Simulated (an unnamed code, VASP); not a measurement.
## One calculation of FeNi2, two programs

```
CELL_PARAMETERS angstrom
0.00000 2.48169 2.48169
2.48169 0.00000 2.48169
2.48169 2.48169 0.00000
ATOMIC_POSITIONS crystal
Fe 0.00000 0.00000 0.00000
Ni 0.25000 0.25000 0.25000
Ni 0.75000 0.75000 0.75000
```

Alike in both runs: task relaxation of cell and atoms; functional PBE; k mesh 6 × 6 × 6; occupations gaussian, width 0.1 eV; collinear spin.

|  | VASP | unnamed code |
| --- | --- | --- |
| version | VASP 6.6.1 | unnamed code |
| potentials or method | VASP PAW PBE potentials, release 64 (Fe, Ni), cutoff 600 eV | scalar-relativistic, plane waves, PAW |
| valence electrons in the cell | 28 | 52 |

|  | VASP | unnamed code | unnamed code less VASP |
| --- | --- | --- | --- |
| gap on the k mesh at the Fermi level, each at its own relaxed structure (eV) | none | none | - |
| net moment per atom (μB) | 1.36 | 1.36 | +0.004 |
| size of the moment on the site where the two differ most (μB) | 0.70 | 0.76 | +0.065 |
| relaxed volume (Å³/atom) | 13.21 | 13.22 | +0.011 |
| relaxed cell length with the largest relative difference (Å) | 3.827 | 3.828 | +0.0010 |

Site moments also hang on the region over which each program counts them. A gap of «none» marks a metal or a gap that the smearing closes. VASP's potentials hold 28 valence electrons a cell and the unnamed code's 52, so a difference there can come from the potentials and not from the codes.

The k mesh is coarse, so the values compare programs but aren't converged. Noted on VASP's run: the volume moved by over 15 %.

Run times:

|  | VASP | unnamed code |
| --- | --- | --- |
| wall time | not given | 22 s |
| run on | 1 core | 1 thread |
| processor | Intel Xeon Platinum 8488C (Sapphire Rapids) | Arm Neoverse V2 |
| launch command | `mpirun -np 1 vasp_std > vasp.out` | `dft run input.yaml --threads 1 --pin off --max-ram 2560MiB --backend cpu --events-out ev --progress --plain --runs-dir out` |

Each time is that of a single run on a host shared with other jobs, which can slow it. The unnamed code's time covers its whole relaxation, of 9 steps. The unnamed code was a development build.
